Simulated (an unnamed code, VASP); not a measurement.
One calculation of GeSO, two programs

Contents of POSCAR:

```
GeSO
1.0
    3.0884565971      0.0000000000      0.0000000000
   -1.5442282985      2.6746818716      0.0000000000
    0.0000000000      0.0000000000     29.0143240024
Ge O S
1 1 1
Direct
    0.3333333333      0.6666666667      0.3161502592
    0.6666666667      0.3333333333      0.3524214468
    0.6666666667      0.3333333333      0.2620031369
```

INCAR.step1

```
SYSTEM = GeSO
ALGO     = Normal         ! electronic algorithm
DIPOL    = 0.5 0.5 0.310
EDIFF    = 1E-4           ! SCF threshold, eV
ENCUT    = 520            ! plane-wave cutoff, eV
GGA      = PE             ! functional
IDIPOL   = 3            
ISMEAR   = -1             ! smearing method
LASPH    = .True.         ! aspherical terms in the spheres
LCHARG   = .False.        ! write CHGCAR
LDIPOL   = .True.       
LREAL    = .False.        ! projectors in reciprocal space
LWAVE    = .True.         ! write WAVECAR
NBANDS   = 20             ! bands
NELM     = 60             ! most SCF steps
PREC     = Accurate       ! precision mode
SIGMA    = 0.02           ! smearing width, eV
```

File INCAR.step2:

```
SYSTEM = GeSO
ALGO     = Normal         ! electronic algorithm
DIPOL    = 0.5 0.5 0.310
EDIFF    = 1E-7           ! SCF threshold, eV
ENCUT    = 520            ! plane-wave cutoff, eV
IDIPOL   = 3            
ISIF     = 2              ! what is computed and relaxed
ISMEAR   = -1             ! smearing method
ISTART   = 1            
LASPH    = .True.         ! aspherical terms in the spheres
LCHARG   = .False.        ! write CHGCAR
LDIPOL   = .True.       
LMIXTAU  = .True.       
LREAL    = .False.        ! projectors in reciprocal space
LWAVE    = .False.        ! write WAVECAR
METAGGA  = R2SCAN         ! meta-GGA
NBANDS   = 20             ! bands
NELM     = 60             ! most SCF steps
PREC     = Accurate       ! precision mode
SIGMA    = 0.02           ! smearing width, eV
```

The input KPOINTS:

```
k-points
0
Gamma
  12 12 1
  0 0 0
```

Input for the unnamed code:

```yaml
crystal:
  lattice:
    - [3.0884565971, 0.0, 0.0]
    - [-1.5442282985, 2.6746818716, 0.0]
    - [0.0, 0.0, 29.0143240024]
  atoms:
    - { symbol: Ge, position: [0.3333333333, 0.6666666667, 0.3161502592] }
    - { symbol: O, position: [0.6666666667, 0.3333333333, 0.3524214468] }
    - { symbol: S, position: [0.6666666667, 0.3333333333, 0.2620031369] }
  periodic: [true, true, false]
kpoints:
  mp_grid: { grid: [12, 12, 1] }
  band_path:
    path:
      - [0.0, 0.0, 0.0]
      - [0.5, 0.0, 0.0]
      - [0.3333333333, 0.3333333333, 0.0]
      - [0.0, 0.0833333333, 0.0]
    npoints: 1
hamiltonian:
  xc: r2scan
scf:
  occupations: { method: fermi_dirac, width: 0.02 }
  n_extra_bands: 4
output:
  forces: true
  stress: true
  eigenvalues: true
```

Alike in both runs: task single point; functional r2SCAN; k mesh 12 × 12 × 1; occupations fermi-dirac, width 0.02 eV; no spin polarisation.

|  | VASP | unnamed code |
| --- | --- | --- |
| version | VASP 6.6.1 | unnamed code |
| potentials or method | VASP PAW PBE potentials, release 64 (Ge_d, O, S) | plane waves, PAW |
| plane-wave cutoff (eV) | 520 | 500 |
| valence electrons in the cell | 26 | 26 |

|  | VASP | unnamed code | unnamed code less VASP |
| --- | --- | --- | --- |
| rms of the force components (eV/Å) | 0.015 | 0.000 | -0.0144 |

VASP's potentials were made for PBE, not for r2SCAN. Atom by atom the forces differ by 0.015 eV/Å (rms over components). With one functional, cell and mesh, what is left measures potentials, basis and numerics.

Cost of the runs:

|  | unnamed code | VASP |
| --- | --- | --- |
| wall time | 12 s | not given |
| run on | 2 threads | 1 core |
| processor | Arm Neoverse V2 | Intel Xeon Platinum 8259CL (Skylake/Cascade Lake) |
| launch command | `dft run input.yaml --threads 2 --pin off --max-ram 2764MiB --backend cpu --events-out ev --progress --plain --runs-dir out` | `mpirun -np 1 vasp_std > vasp.out` |

Each time is that of a single run on a host shared with other jobs, which can slow it. A run may also have computed things that aren't shown. The unnamed code was a development build. These times show the scale of the cost.
